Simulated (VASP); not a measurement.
DyAgH2: vibrations by perturbation theory with PBE

Crystal: DyAgH2.

```
Dy Ag H
1.0
    -2.17115    2.17115    5.54045
     2.17115   -2.17115    5.54045
     2.17115    2.17115   -5.54045
Dy Ag H
2 2 4
Cartesian
  0.0000 0.0000 0.0000
  0.0000 2.1712 2.7702
  0.0000 0.0000 5.5404
  2.1712 0.0000 2.7702
  0.0000 0.0000 2.2196
  0.0000 0.0000 8.8613
  0.0000 2.1712 0.5506
  0.0000 2.1712 4.9898
```

```
Program                : VASP 6.6.1
Task                   : vibrations by perturbation theory
Functional             : PBE
Potentials or basis    : VASP PAW PBE potentials, release 64 (Dy_3, Ag, H), 4f in core
Cutoff                 : 500 eV
k mesh                 : 10 × 10 × 10
Occupations            : gaussian, width 0.1 eV
Spin                   : no spin polarisation
Dipole correction      : no
Further INCAR settings : ALGO = Normal; EDIFF = 1e-08; IBRION = 8; NSW = 1
```

```
Highest phonon frequency at Γ : 1160 cm⁻¹
```

Phonon frequencies in cm⁻¹ (negative: imaginary):
```tsv
q point	frequencies
(0.000, 0.000, 0.000)	0 0 0 23 52 65 65 109 109 115 115 132 236 236 276 276 962 995 1079 1087 1087 1095 1160 1160
```

Wall time 24 min on 4 MPI ranks on Intel(R) Xeon(R) 6975P-C (Granite Rapids), with other jobs on the host, peak memory 1.7 GiB a rank.

Caveat: spin-orbit coupling is left out, which moves the levels of the heavy elements; the 4f electrons are frozen in the core, so they carry no moment and show no levels. Spin polarisation is off, so any magnetic state and its effect on volume and gap are missing.
